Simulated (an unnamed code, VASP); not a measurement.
One calculation of LaAl2N3, two programs

File POSCAR:

```
LaAl2N3
1.0
   -1.6905347943      1.6905347943      6.3009704966
    1.6905347943     -1.6905347943      6.3009704966
    1.6905347943      1.6905347943     -6.3009704966
La N Al
1 3 2
Direct
    0.0000000000      0.0000000000      0.0000000000
    0.8162460486      0.8162460486      0.0000000000
    0.1837539514      0.1837539514      0.0000000000
    0.5000000000      0.5000000000      0.0000000000
    0.3275977171      0.3275977171      0.0000000000
    0.6724022829      0.6724022829      0.0000000000
```

File INCAR.step1:

```
SYSTEM = LaAl2N3
PREC = Accurate ; ENCUT = 520
ISMEAR = -1 ; SIGMA = 0.02
LREAL = .False. ; LASPH = .True.
NELM = 100 ; NBANDS = 25
GGA = PE ; ALGO = Normal
EDIFF = 1E-4 ; LWAVE = .True.
LCHARG = .False.
```

Contents of INCAR.step2:

```
SYSTEM = LaAl2N3
PREC = Accurate ; ENCUT = 520
EDIFF = 1E-6 ; ISMEAR = -1
SIGMA = 0.02 ; LREAL = .False.
LASPH = .True. ; NELM = 100
ALGO = Normal ; ISIF = 2
LWAVE = .False. ; LCHARG = .False.
METAGGA = R2SCAN ; LMIXTAU = .True.
NBANDS = 25 ; ISTART = 1
```

The input KPOINTS:

```
regular mesh
0
Gamma
  8 8 8
  0 0 0
```

Input for the unnamed code:

```yaml
crystal:
  lattice:
    - [-1.6905347943, 1.6905347943, 6.3009704966]
    - [1.6905347943, -1.6905347943, 6.3009704966]
    - [1.6905347943, 1.6905347943, -6.3009704966]
  atoms:
    - { symbol: La, position: [0.0, 0.0, 0.0] }
    - { symbol: "N", position: [0.8162460486, 0.8162460486, 0.0] }
    - { symbol: Al, position: [0.3275977171, 0.3275977171, 0.0] }
    - { symbol: "N", position: [0.1837539514, 0.1837539514, 0.0] }
    - { symbol: Al, position: [0.6724022829, 0.6724022829, 0.0] }
    - { symbol: "N", position: [0.5, 0.5, 0.0] }
kpoints:
  mp_grid: { grid: [8, 8, 8] }
hamiltonian:
  xc: r2scan
scf:
  occupations: { method: fermi_dirac, width: 0.02 }
  n_extra_bands: 5
output:
  forces: true
  stress: true
  eigenvalues: true
```

Alike in both runs: task single point; functional r2SCAN; k mesh 8 × 8 × 8; occupations fermi-dirac, width 0.02 eV; no spin polarisation.

|  | VASP | unnamed code |
| --- | --- | --- |
| version | VASP 6.6.1 | unnamed code |
| potentials or method | VASP PAW PBE potentials, release 64 (La, N, Al) | plane waves, PAW |
| plane-wave cutoff (eV) | 520 | 500 |
| valence electrons in the cell | 32 | 32 |

|  | VASP | unnamed code | unnamed code less VASP |
| --- | --- | --- | --- |
| pressure (GPa) | 11.5 | 12.1 | +0.61 |
| rms of the force components (eV/Å) | 0.209 | 0.184 | -0.0256 |

VASP's potentials were made for PBE, not for r2SCAN. The functional is the same, so the differences come from potentials, cutoffs and numerics.

Spin-orbit coupling is off throughout.

Cost of the runs:

- unnamed code: 6.1 s of wall time on 2 threads of an Arm Neoverse V2, started by `dft run input.yaml --threads 2 --pin off --max-ram 3686MiB --backend cpu --events-out ev --progress --plain --runs-dir out`.

Each run was timed once on a host shared with other jobs, which can slow it. A time includes anything else that the run computed. The unnamed code was a development build. These times show the scale of the cost.
